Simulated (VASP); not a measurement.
# B (P6/mmm) in VASP: further runs, part 2 of 2

VASP 6.6.1.

## 5. Single point, BLYP (6.97 Å³/atom)

This run uses another cell than the first one, of 6.97 Å³/atom.

The input, INCAR:

```
PREC = Accurate ; ENCUT = 500
EDIFF = 1E-6 ; ISMEAR = -1
SIGMA = 0.1 ; LREAL = False
LASPH = True ; NELM = 120
ALGO = Normal ; ISIF = 2
LWAVE = False ; LCHARG = True
GGA = B5 ; ALDAX = 1.0
AGGAX = 1.0 ; AGGAC = 1.0
ALDAC = 0.0 ; LELF = True
LVHAR = True ; NBANDS = 12
GGA_COMPAT = False
```

The input, KPOINTS:

```
Automatic mesh
0
Gamma
  14 14 12
```

The input, POSCAR:

```
B
1.0
    2.8861125085      0.0000000000      0.0000000000
   -1.4430562542      2.4994467505      0.0000000000
    0.0000000000      0.0000000000      2.8992179082
B
3
Direct
    1.0000000000      1.0000000000      0.0000000000
    0.3333333333      0.6666666667      0.5000000000
    0.6666666667      0.3333333333      0.5000000000
```

The run is started by

```console
$ cat potpaw_PBE.64/B/POTCAR > POTCAR
$ mpirun -np 1 vasp_std > vasp.out
```

It took 21 s on 1 thread of Intel Xeon 8481C, shared host; peak memory 0.15 GiB.

It converged, with:

* Free energy: -14.7441 eV
* Pressure: 0.0 GPa
* Band gap on the k mesh: zero (an odd number of electrons rules out a gap without spin polarisation)

Stress tensor (GPa, compression positive):
```
 0.25  0.00  0.00
 0.00  0.25  0.00
 0.00  0.00 -0.43
```

Levels at points of the mesh, in eV from the Fermi level:
```tsv
k point	band 1	band 2	band 3	band 4	band 5	band 6	band 7	band 8
(0.00, 0.00, 0.00)	-16.22	-4.21	-0.92	-0.92	1.16	1.16	1.60	9.79
(0.50, 0.00, 0.00)	-11.69	-11.41	-5.07	0.97	1.40	1.51	4.47	6.06
(0.00, 0.00, 0.50)	-13.37	-11.67	-0.21	-0.21	3.72	3.72	6.89	6.89
(0.50, 0.00, 0.50)	-9.53	-8.34	-7.01	-6.04	-3.12	1.64	3.91	4.61
```

Caveat: the PAW data sets were made with another functional, which shifts forces and pressure a little; an odd number of electrons without spin polarisation forces a metal; a magnetic or distorted state may lie lower.

## 6. Single point, BLYP (6.69 Å³/atom)

This run uses another cell than the first one, of 6.69 Å³/atom.

The input, INCAR:

```
PREC = Accurate ; ENCUT = 500
EDIFF = 1E-6 ; ISMEAR = -1
SIGMA = 0.1 ; LREAL = F
LASPH = T ; NELM = 120
ALGO = Normal ; ISIF = 2
LWAVE = F ; LCHARG = T
GGA = B5 ; ALDAX = 1.0
AGGAX = 1.0 ; AGGAC = 1.0
ALDAC = 0.0 ; LELF = T
LVHAR = T ; NBANDS = 12
GGA_COMPAT = F
```

The input, KPOINTS:

```
regular mesh
0
Gamma
  14 14 12
```

The input, POSCAR:

```
B
1.0
    2.8471062065      0.0000000000      0.0000000000
   -1.4235531033      2.4656663021      0.0000000000
    0.0000000000      0.0000000000      2.8600344845
B
3
Direct
    1.0000000000      1.0000000000      0.0000000000
    0.3333333333      0.6666666667      0.5000000000
    0.6666666667      0.3333333333      0.5000000000
```

Potentials or basis: VASP PAW PBE potentials, release 64 (B).

The run is started by

```console
$ cat potpaw_PBE.64/B/POTCAR > POTCAR
$ mpirun -np 1 vasp_std > vasp.out
```

Run time: 32 s. Hardware: 1 thread of Intel Xeon 8481C, shared host; peak memory 0.15 GiB.

Results (log left out):

```yaml
Free_energy: -14.7212 eV
Pressure: 8.8 GPa
Band_gap_on_the_k_mesh: zero (an odd number of electrons rules out a gap without spin polarisation)
```

Stress tensor (GPa, compression positive):
```
10.84  0.00  0.00
 0.00 10.84  0.00
 0.00  0.00  4.68
```

Levels at points of the mesh, in eV from the Fermi level:
```csv
k point,band 1,band 2,band 3,band 4,band 5,band 6,band 7,band 8,band 9
"(0.00, 0.00, 0.00)",-16.63,-4.39,-0.96,-0.96,1.15,1.15,1.87,10.25,10.49
"(0.50, 0.00, 0.00)",-12.01,-11.69,-5.26,0.95,1.50,1.67,4.66,6.18,6.78
"(0.00, 0.00, 0.50)",-13.69,-12.02,-0.21,-0.21,3.84,3.84,7.01,7.01,7.51
"(0.50, 0.00, 0.50)",-9.82,-8.46,-7.32,-6.15,-3.23,1.65,4.13,4.78,12.42
```

Caveat: the stress differs along the axes, from 5 to 11 GPa; the PAW data sets were made with another functional, which shifts forces and pressure a little; an odd number of electrons without spin polarisation forces a metal; a magnetic or distorted state may lie lower.

## 7. Single point, BLYP (6.41 Å³/atom)

This run uses another cell than the first one, of 6.41 Å³/atom.

The input, INCAR:

```
SYSTEM = B
AGGAC = 1.0
AGGAX = 1.0
ALDAC = 0.0
ALDAX = 1.0
ALGO = Normal
EDIFF = 1E-6
ENCUT = 500
GGA = B5
GGA_COMPAT = .False.
ISIF = 2
ISMEAR = -1
LASPH = .True.
LCHARG = .True.
LELF = .True.
LREAL = .False.
LVHAR = .True.
LWAVE = .False.
NBANDS = 12
NELM = 120
PREC = Accurate
SIGMA = 0.1
```

The input, KPOINTS:

```
k-points
0
Gamma
  14 14 12
  0 0 0
```

The input, POSCAR:

```
B
1.0
    2.8070007770      0.0000000000      0.0000000000
   -1.4035003885      2.4309339813      0.0000000000
    0.0000000000      0.0000000000      2.8197469423
B
3
Direct
    1.0000000000      1.0000000000      0.0000000000
    0.3333333333      0.6666666667      0.5000000000
    0.6666666667      0.3333333333      0.5000000000
```

The run is started by

```console
$ cat potpaw_PBE.64/B/POTCAR > POTCAR
$ mpirun -np 1 vasp_std > vasp.out
```

Run time: 66 s. Hardware: 1 thread of Intel Xeon (Emerald Rapids), shared host; peak memory 0.14 GiB.

Results (log left out):

- Free energy: -14.6477 eV
- Pressure: 19.4 GPa
- Band gap on the k mesh: zero (an odd number of electrons rules out a gap without spin polarisation)

Stress tensor (GPa, compression positive):
```
23.65  0.00  0.00
 0.00 23.65  0.00
 0.00  0.00 11.03
```

Levels at points of the mesh, in eV from the Fermi level:
| k point | band 1 | band 2 | band 3 | band 4 | band 5 | band 6 | band 7 | band 8 | band 9 |
| --- | --- | --- | --- | --- | --- | --- | --- | --- | --- |
| (0.00, 0.00, 0.00) | -17.07 | -4.58 | -1.00 | -1.00 | 1.15 | 1.15 | 2.16 | 10.74 | 10.74 |
| (0.50, 0.00, 0.00) | -12.35 | -12.01 | -5.47 | 0.94 | 1.50 | 1.95 | 4.87 | 6.32 | 7.05 |
| (0.00, 0.00, 0.50) | -14.02 | -12.41 | -0.21 | -0.21 | 3.96 | 3.96 | 7.14 | 7.14 | 7.89 |
| (0.50, 0.00, 0.50) | -10.14 | -8.58 | -7.64 | -6.27 | -3.35 | 1.66 | 4.37 | 4.97 | 12.92 |

Caveat: the stress differs along the axes, from 11 to 24 GPa; the PAW data sets were made with another functional, which shifts forces and pressure a little; an odd number of electrons without spin polarisation forces a metal; a magnetic or distorted state may lie lower.

## 8. Summary

| cell | gap on the mesh (eV) | pressure (GPa) |
| --- | --- | --- |
| a = 2.961, b = 2.961, c = 2.975 Å, angles 90.0, 90.0, 120.0°, 3 atoms | none | -13.1 |
| a = 2.924, b = 2.924, c = 2.937 Å, angles 90.0, 90.0, 120.0°, 3 atoms | none | -7.2 |
| a = 2.997, b = 2.997, c = 3.011 Å, angles 90.0, 90.0, 120.0°, 3 atoms | none | -17.9 |
| a = 2.886, b = 2.886, c = 2.899 Å, angles 90.0, 90.0, 120.0°, 3 atoms | none | 0.0 |
| a = 2.847, b = 2.847, c = 2.860 Å, angles 90.0, 90.0, 120.0°, 3 atoms | none | 8.8 |
| a = 2.807, b = 2.807, c = 2.820 Å, angles 90.0, 90.0, 120.0°, 3 atoms | none | 19.4 |

Alike in all rows: task single point; level BLYP; potentials or basis VASP PAW PBE potentials, release 64 (B); no spin polarisation; k mesh 14 × 14 × 12; cutoff (eV) 500; smearing fermi-dirac 0.1 eV.

Caveats: the PAW data sets were made with another functional, which shifts forces and pressure a little; an odd number of electrons without spin polarisation forces a metal; a magnetic or distorted state may lie lower; the stress differs along the axes, from -16 to -8 GPa (at least some runs); the cell stands under tension (at least some runs); the stress differs along the axes, from -22 to -10 GPa (at least some runs); the stress differs along the axes, from 5 to 11 GPa (at least some runs).

Total energies depend on the potentials used, so only differences within one code and one set of settings carry meaning.
